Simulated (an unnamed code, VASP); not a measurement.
## One calculation of InP, two programs

```xyz
2
Lattice="0.0000 2.8624 2.6594 2.7887 0.0000 2.6594 2.7887 2.8624 0.0000" Properties=species:S:1:pos:R:3 pbc="T T T"
In    0.0000    0.0000    0.0000
P     2.7887    2.8624    2.6594
```

Change from the starting cell: strain +e along x and -e along y -0.0133, strain +e along z and -e/2 along x and y -0.0400.

Alike in both runs: task single point; functional PBE; k mesh 18 × 18 × 18; occupations gaussian, width 0.15 eV; no spin polarisation.

```csv
,VASP,unnamed code
version,VASP 6.6.1,unnamed code
potentials or method,"VASP PAW PBE potentials, release 64 (In_d, P)","scalar-relativistic, plane waves, PAW"
plane-wave cutoff (eV),520,420
valence electrons in the cell,18,18
```

```csv
,VASP,unnamed code,unnamed code less VASP
gap on the k mesh at the Fermi level (eV),none,none,-
pressure (GPa),0.7,0.7,+0.05
"traceless stress, the component that is largest in VASP (GPa)",4.80,4.82,+0.027
```

A gap of «none» marks a metal or a gap that the smearing closes. With one functional, cell and mesh, what is left measures potentials, basis and numerics.

Cost of the runs:

- unnamed code: 14 s of wall time on 1 thread of an Intel Xeon 6975P-C (Granite Rapids), started by `dft run input.yaml --threads 1 --pin off --max-ram 2048MiB --backend cpu --events-out ev --progress --plain --runs-dir out`.

Each run was timed once on a host shared with other jobs, which can slow it. A run may also have computed things that aren't shown. The unnamed code was a development build.
